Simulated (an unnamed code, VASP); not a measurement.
# ZrH in VASP and in the unnamed code

```
Zr H
1.0
     3.22103    0.00000    0.00000
     0.00000    3.22103    0.00000
     0.00000    0.00000    4.91479
Zr H
2 2
Direct
  0.00000 0.50000 0.00000
  0.50000 0.00000 0.50000
  0.00000 0.00000 0.75000
  0.00000 0.00000 0.25000
```

Change from the starting cell: volume scaled by 0.98.

Alike in both runs: task single point; functional PBEsol; k mesh 9 × 9 × 6; occupations fermi-dirac, width 0.02 eV; no spin polarisation.

|  | VASP | unnamed code |
| --- | --- | --- |
| version | VASP 6.6.1 | unnamed code |
| potentials or method | VASP PAW PBE potentials, release 64 (Zr_sv, H), cutoff 520 eV | all-electron LAPW, scalar-relativistic |

```csv
,VASP,unnamed code,unnamed code less VASP
pressure (GPa),-0.2,-0.2,-0.02
"traceless stress, the component that is largest in VASP (GPa)",1.25,1.25,+0.003
```

VASP's potentials were made for PBE, not for PBEsol. The unnamed code ran all-electron here, and VASP with PAW potentials.

Cost of the runs:

|  | VASP | unnamed code |
| --- | --- | --- |
| wall time | not given | 47 s |
| run on | 1 core | 1 thread |
| processor | AMD EPYC 9R14 (Zen 4) | Intel Xeon Platinum 8259CL (Skylake/Cascade Lake) |
| launch command | `mpirun -np 1 vasp_std > vasp.out` | `dft run input.yaml --threads 1 --pin off --max-ram 4096MiB --backend cpu --events-out ev --progress --plain --runs-dir out` |

Each time is that of a single run on a host shared with other jobs, which can slow it. A run may also have computed things that aren't shown. The unnamed code was a development build.
